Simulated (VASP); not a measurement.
# Cr (Pm-3n) in VASP: a series of runs, part 2 of 2

VASP 6.6.1. The steps go on from the part before.

### Step 3. Single point, r2SCAN

Contents of POSCAR:

```
Cr
1.0
    4.5098896493      0.0000000000      0.0000000000
    0.0000000000      4.5098896493      0.0000000000
    0.0000000000      0.0000000000      4.5098896493
Cr
8
Direct
    1.0000000000      0.0000000000      0.0000000000
    0.5000000000      0.5000000000      0.5000000000
    0.2500000000      1.0000000000      0.5000000000
    0.7500000000      1.0000000000      0.5000000000
    0.5000000000      0.2500000000      0.0000000000
    0.5000000000      0.7500000000      0.0000000000
    0.0000000000      0.5000000000      0.2500000000
    0.0000000000      0.5000000000      0.7500000000
```

Contents of INCAR.step1:

```
PREC     = Accurate       # precision mode
ENCUT    = 520            # plane-wave cutoff, eV
ISMEAR   = -1             # smearing method
SIGMA    = 0.1            # smearing width, eV
LREAL    = F              # projectors in reciprocal space
LASPH    = T              # aspherical terms in the spheres
NELM     = 100            # most SCF steps
NBANDS   = 58             # bands
GGA      = PE             # functional
ALGO     = Normal         # electronic algorithm
EDIFF    = 1E-4           # SCF threshold, eV
LWAVE    = T              # write WAVECAR
LCHARG   = F              # write CHGCAR
```

Contents of INCAR.step2:

```
PREC     = Accurate       # precision mode
ENCUT    = 520            # plane-wave cutoff, eV
EDIFF    = 1E-6           # SCF threshold, eV
ISMEAR   = -1             # smearing method
SIGMA    = 0.1            # smearing width, eV
LREAL    = F              # projectors in reciprocal space
LASPH    = T              # aspherical terms in the spheres
NELM     = 100            # most SCF steps
ALGO     = Normal         # electronic algorithm
ISIF     = 2              # what is computed and relaxed
LWAVE    = F              # write WAVECAR
LCHARG   = F              # write CHGCAR
METAGGA  = R2SCAN         # meta-GGA
LMIXTAU  = T            
NBANDS   = 58             # bands
ISTART   = 1
```

Contents of KPOINTS:

```
Automatic mesh
0
Gamma
  8 8 8
```

Potentials or basis: VASP PAW PBE potentials, release 64 (Cr_pv).

On the command line:

```console
> cat potpaw_PBE.64/Cr_pv/POTCAR > POTCAR
> cp INCAR.step1 INCAR
> mpirun -np 1 vasp_std > vasp.out
> cp INCAR.step2 INCAR
> mpirun -np 1 vasp_std > vasp.out
```

OUTCAR:

```text
PREC = Accurate
   ENCUT = 520
   EDIFF = 1E-6
   ISMEAR = -1
   LREAL = F
   LASPH = T
   NELM = 100
   ISIF = 2
   METAGGA = R2SCAN
   ISTART = 1

 ion  position               nearest neighbor table
   1  0.000  0.000  0.000-   3 2.52   4 2.52   5 2.52   6 2.52   7 2.52   8 2.52   3 2.52   4 2.52
                             7 2.52   8 2.52   5 2.52   6 2.52
   2  0.500  0.500  0.500-   3 2.52   4 2.52   5 2.52   6 2.52   7 2.52   8 2.52   5 2.52   6 2.52
                             3 2.52   4 2.52   7 2.52   8 2.52
   3  0.250  0.000  0.500-   4 2.25   4 2.25   1 2.52   1 2.52   2 2.52   2 2.52   8 2.76   5 2.76
                             5 2.76   6 2.76   6 2.76   7 2.76   8 2.76   7 2.76
   4  0.750  0.000  0.500-   3 2.25   3 2.25   1 2.52   1 2.52   2 2.52   2 2.52   8 2.76   5 2.76
                             5 2.76   6 2.76   6 2.76   7 2.76   8 2.76   7 2.76
   5  0.500  0.250  0.000-   6 2.25   6 2.25   1 2.52   2 2.52   2 2.52   1 2.52   8 2.76   4 2.76
                             3 2.76   4 2.76   3 2.76   7 2.76   7 2.76   8 2.76
   6  0.500  0.750  0.000-   5 2.25   5 2.25   1 2.52   2 2.52   2 2.52   1 2.52   8 2.76   4 2.76
                             3 2.76   4 2.76   3 2.76   7 2.76   7 2.76   8 2.76
   7  0.000  0.500  0.250-   8 2.25   8 2.25   1 2.52   2 2.52   1 2.52   2 2.52   3 2.76   4 2.76
                             5 2.76   3 2.76   4 2.76   6 2.76   5 2.76   6 2.76
   8  0.000  0.500  0.750-   7 2.25   7 2.25   1 2.52   2 2.52   1 2.52   2 2.52   3 2.76   4 2.76
                             5 2.76   3 2.76   4 2.76   6 2.76   5 2.76   6 2.76

  LATTYP: Found a simple cubic cell.
 ALAT       =     4.5098896493

  Lattice vectors:

 A1 = (   4.5098896493,   0.0000000000,   0.0000000000)
 A2 = (   0.0000000000,   4.5098896493,   0.0000000000)
 A3 = (   0.0000000000,   0.0000000000,   4.5098896493)

Analysis of symmetry for initial positions (statically):
=====================================================================
 Subroutine PRICEL returns:
 Original cell was already a primitive cell.

 Routine SETGRP: Setting up the symmetry group for a
 simple cubic supercell.

 Subroutine GETGRP returns: Found 48 space group operations
 (whereof 24 operations were pure point group operations)
[... 154 lines left out ...]
   LORBIT       =      0    0 simple, 1 ext, 2 COOP (PROOUT), +10 PAW based schemes
   METAGGA = R2SCAN    functional components
   LHFCALC =     F    Hartree Fock is set to
   AEXX    =    0.0000 exact exchange contribution
   IVDW    =     0    specifies the selected vdW correction
   LEPSILON=     F    determine dielectric tensor
   LRPA    =     F    only Hartree local field effects (RPA)
 non-spin polarized calculation
  energy-cutoff  :      520.00
  volume of cell :       91.73
 maximum number of plane-waves:      2517
 NGX is ok and might be reduce to    36
   NGX = 17   NGY = 17   NGZ = 17

 number of electron      95.9999969 magnetization

 Free energy of the ion-electron system (eV)
  ---------------------------------------------------
  ext. energy  EPLUGINS =         0.00000000
  ---------------------------------------------------
  free energy    TOTEN  =      -117.77766536 eV

  energy without entropy =     -117.61974942  energy(sigma->0) =     -117.69870739

 E-fermi :  10.8776     XC(G=0): -15.0197

 val. band max:       10.8446758647   @ k =   0.3750   0.3750   0.0000
 cond. band min:      10.8935427170   @ k =   0.5000   0.3750   0.0000
 fundamental gap:      0.0488668523
 Fermi energy:        10.8776305977

 k-point     1 :       0.0000    0.0000    0.0000
  band No.  band energies     occupation
      1     -34.5156      2.00000
      2     -34.5156      2.00000
      3     -34.3920      2.00000
      4     -34.1478      2.00000
      5     -34.1478      2.00000
      6     -34.1478      2.00000
[... 1453 lines left out ...]
     57      12.4513      0.00000
     58      12.6330      0.00000

 [... further k-points ...]
[... 5 lines left out ...]
  --------------------------------------------------------------------------------------
  -------------------------------------------------------------------------------------
  Total        0.3332044      0.3332044      0.3332044      0.0000000     -0.0000000     -0.0000000
  in kB        5.8200078      5.8200078      5.8200078      0.0000000     -0.0000000     -0.0000000
  external PRESSURE =       5.8200078 kB  Pullay stress =       0.0000000 kB

 VOLUME and BASIS-vectors are now :
 -----------------------------------------------------------------------------
  energy-cutoff  :      520.00
  volume of cell :       91.73
      direct lattice vectors                 reciprocal lattice vectors
     4.509889649  0.000000000  0.000000000     0.221734915  0.000000000  0.000000000
     0.000000000  4.509889649  0.000000000     0.000000000  0.221734915  0.000000000
     0.000000000  0.000000000  4.509889649     0.000000000  0.000000000  0.221734915

 POSITION                                       TOTAL-FORCE (eV/Angst)
 -----------------------------------------------------------------------------------
      0.00000      0.00000      0.00000        -0.000000     -0.000000     -0.000000
      2.25494      2.25494      2.25494        -0.000000     -0.000000     -0.000000
      1.12747      0.00000      2.25494         0.000000      0.000000      0.000000
      3.38242      0.00000      2.25494        -0.000000      0.000000     -0.000000
      2.25494      1.12747      0.00000        -0.000000     -0.000000      0.000000
      2.25494      3.38242      0.00000         0.000000      0.000000      0.000000
      0.00000      2.25494      1.12747        -0.000000     -0.000000      0.000000
      0.00000      2.25494      3.38242         0.000000      0.000000     -0.000000
 -----------------------------------------------------------------------------------
    total drift:                                0.000000      0.000000     -0.000000

  FREE ENERGIE OF THE ION-ELECTRON SYSTEM (eV)
  ---------------------------------------------------
  free  energy   TOTEN  =      -117.7776653589 eV

  energy  without entropy=     -117.6197494202  energy(sigma->0) =     -117.69870739
```

OUTCAR.step1:

```text
PREC = Accurate
   ENCUT = 520
   ISMEAR = -1
   LREAL = F
   LASPH = T
[... 1717 lines left out ...]
      2.25494      1.12747      0.00000         0.000000      0.000000      0.000000
      2.25494      3.38242      0.00000        -0.000000      0.000000      0.000000
      0.00000      2.25494      1.12747        -0.000000      0.000000     -0.000000
      0.00000      2.25494      3.38242         0.000000     -0.000000      0.000000
 -----------------------------------------------------------------------------------
    total drift:                                0.000000      0.000000     -0.000000

  FREE ENERGIE OF THE ION-ELECTRON SYSTEM (eV)
  ---------------------------------------------------
  free  energy   TOTEN  =       -75.6483018350 eV

  energy  without entropy=      -75.4626259969  energy(sigma->0) =      -75.55546392
```

OSZICAR.step1:

```text
N       E                     dE             d eps       ncg     rms          rms(c)
DAV:   1     0.137120468834E+04    0.13712E+04   -0.53031E+04  4092   0.209E+03
DAV:   2     0.174071958694E+02   -0.13538E+04   -0.13197E+04  4060   0.647E+02
DAV:   3    -0.844952693304E+02   -0.10190E+03   -0.96625E+02  5430   0.183E+02
DAV:   4    -0.882887861362E+02   -0.37935E+01   -0.37374E+01  5152   0.344E+01
DAV:   5    -0.883799456729E+02   -0.91160E-01   -0.90931E-01  5176   0.537E+00    0.368E+01
DAV:   6    -0.760880970702E+02    0.12292E+02   -0.76852E+01  4438   0.592E+01    0.776E+00
DAV:   7    -0.804460813340E+02   -0.43580E+01   -0.35299E+01  5576   0.375E+01    0.278E+01
DAV:   8    -0.755688285383E+02    0.48773E+01   -0.31655E+01  5690   0.284E+01    0.322E+00
DAV:   9    -0.757217752925E+02   -0.15295E+00   -0.22121E+00  5554   0.670E+00    0.305E+00
DAV:  10    -0.756480014466E+02    0.73774E-01   -0.33560E-01  5592   0.411E+00    0.301E-01
DAV:  11    -0.756487243217E+02   -0.72288E-03   -0.15624E-02  4982   0.803E-01    0.290E-01
DAV:  12    -0.756482963912E+02    0.42793E-03   -0.21888E-03  4924   0.383E-01    0.639E-02
DAV:  13    -0.756483018350E+02   -0.54438E-05   -0.16235E-04  2870   0.648E-02
   1 F= -.75648302E+02 E0= -.75555464E+02  d E =-.185676E+00
```

Wall time 6.6 min (1 thread of Intel Xeon Platinum 8488C (Sapphire Rapids), shared host); peak memory 0.29 GiB.

What came out:

```yaml
Free_energy: -117.7777 eV
Pressure: 0.6 GPa
Band_gap_on_the_k_mesh: zero (bands 48 and 49 overlap by 0.46 eV)
```

Levels at points of the mesh, in eV from the Fermi level:
```csv
k point,band 45,band 46,band 47,band 48,band 49,band 50,band 51,band 52
"(0.00, 0.00, 0.00)",-1.17,-1.17,-0.25,-0.25,-0.25,0.93,0.93,0.93
"(0.50, 0.00, 0.00)",-0.89,-0.89,-0.60,-0.60,0.35,0.35,0.44,0.44
"(0.50, 0.50, 0.00)",-0.78,-0.46,-0.46,0.03,0.05,0.05,0.22,0.65
"(0.50, 0.50, 0.50)",-1.09,-1.09,-1.09,-1.09,0.81,0.81,0.81,0.81
```

Caveat: the PAW data sets were made with another functional, which shifts forces and pressure a little; the run has no spin polarisation. Spin polarisation is off, so any magnetic state and its effect on volume and gap are missing.

### Step 4. Relaxation of cell and atoms, r2SCAN

This run uses another cell than the first one, of 11.99 Å³/atom.

Contents of POSCAR:

```
Cr
1.0
    4.5779058938      0.0000000000      0.0000000000
    0.0000000000      4.5779058938      0.0000000000
    0.0000000000      0.0000000000      4.5779058938
Cr
8
Direct
    0.0000000000      0.0000000000      0.0000000000
    0.5000000000      0.5000000000      0.5000000000
    0.2500000000      0.0000000000      0.5000000000
    0.7500000000      0.0000000000      0.5000000000
    0.5000000000      0.2500000000      0.0000000000
    0.5000000000      0.7500000000      0.0000000000
    0.0000000000      0.5000000000      0.2500000000
    0.0000000000      0.5000000000      0.7500000000
```

Contents of INCAR.step1:

```
PREC = Accurate ; ENCUT = 600
ISMEAR = -1 ; SIGMA = 0.1
LREAL = False ; LASPH = True
NELM = 100 ; GGA = PE
ALGO = Normal ; EDIFF = 1E-4
LWAVE = True ; LCHARG = False
```

Contents of INCAR.step2:

```
PREC = Accurate ; ENCUT = 600
EDIFF = 1E-7 ; ISMEAR = -1
SIGMA = 0.1 ; LREAL = False
LASPH = True ; NELM = 100
ALGO = Normal ; ISIF = 3
LWAVE = False ; LCHARG = False
METAGGA = R2SCAN ; LMIXTAU = True
IBRION = 2 ; NSW = 80
EDIFFG = -0.01 ; ISTART = 1
```

Contents of KPOINTS:

```
Automatic mesh
0
Gamma
  6 6 6
```

On the command line:

```console
> cat potpaw_PBE.64/Cr_pv/POTCAR > POTCAR
> cp INCAR.step1 INCAR
> mpirun -np 1 vasp_std > vasp.out
> cp INCAR.step2 INCAR
> mpirun -np 1 vasp_std > vasp.out
```

Wall time 74 min (1 thread of Oxide Virtual Turin-like, shared host); peak memory 0.28 GiB.

The run converged. Its results:

```yaml
Free_energy: -117.7710 eV
Relaxed_volume: 11.49 Å³/atom
Relaxed_cell: a = 4.513 Å, b = 4.513 Å, c = 4.513 Å, α = 90.00°, β = 90.00°, γ = 90.00°
Space_group_after_relaxing_to_0.1_Å: Pm-3n (No. 223)
Energy_gained_by_relaxing: 17.4 meV/atom
Ionic_steps: 4
Pressure_after_relaxing: 0.0 GPa
Band_gap_on_the_k_mesh: zero (bands 48 and 49 overlap by 0.35 eV)
```

Step by step:
| step | energy change (eV) | largest force (eV/Å) | pressure (GPa) | volume (Å³) |
| --- | --- | --- | --- | --- |
| 1 | 0.0000 | 0.0000 | -10.68 | 95.94 |
| 2 | 0.3277 | 0.0000 | 24.03 | 85.27 |
| 3 | -0.1392 | 0.0000 | -0.25 | 92.01 |
| 4 | -0.1393 | 0.0000 | -0.02 | 91.93 |

Final structure:
```
Cr
1.0
     4.51319    0.00000    0.00000
     0.00000    4.51319    0.00000
     0.00000    0.00000    4.51319
Cr
8
Direct
  0.00000 0.00000 0.00000
  0.50000 0.50000 0.50000
  0.25000 0.00000 0.50000
  0.75000 0.00000 0.50000
  0.50000 0.25000 0.00000
  0.50000 0.75000 0.00000
  0.00000 0.50000 0.25000
  0.00000 0.50000 0.75000
```

Levels at points of the mesh, in eV from the Fermi level:
| k point | band 45 | band 46 | band 47 | band 48 | band 49 | band 50 | band 51 | band 52 |
| --- | --- | --- | --- | --- | --- | --- | --- | --- |
| (0.00, 0.00, 0.00) | -1.18 | -1.18 | -0.27 | -0.27 | -0.27 | 0.91 | 0.91 | 0.91 |
| (0.50, 0.00, 0.00) | -0.90 | -0.90 | -0.62 | -0.62 | 0.33 | 0.33 | 0.42 | 0.42 |
| (0.50, 0.50, 0.00) | -0.79 | -0.48 | -0.48 | 0.02 | 0.03 | 0.03 | 0.20 | 0.64 |
| (0.50, 0.50, 0.50) | -1.10 | -1.10 | -1.10 | -1.10 | 0.79 | 0.79 | 0.79 | 0.79 |

Caveat: the PAW data sets were made with another functional, which shifts forces and pressure a little; the run has no spin polarisation.

### Step 5. Summary

| task | cell | k mesh | cutoff (eV) | gap on the mesh (eV) | pressure (GPa) |
| --- | --- | --- | --- | --- | --- |
| single point | a = 4.510 Å, 8 atoms | 6 × 6 × 6 | 520 | none | 0.7 |
| single point | a = 4.510 Å, 8 atoms | 8 × 8 × 8 | 520 | none | 0.6 |
| relaxation of cell and atoms | relaxed from a = 4.578 Å, 8 atoms | 6 × 6 × 6 | 600 | none | 0.0 |

Alike in all rows: level r2SCAN; potentials or basis VASP PAW PBE potentials, release 64 (Cr_pv); no spin polarisation; smearing fermi-dirac 0.1 eV.

Caveats: the PAW data sets were made with another functional, which shifts forces and pressure a little; the run has no spin polarisation.

Absolute energies hang on the potentials; compare differences alone.

The gap in the log of VASP goes by the Fermi energy; the results here count the filled bands.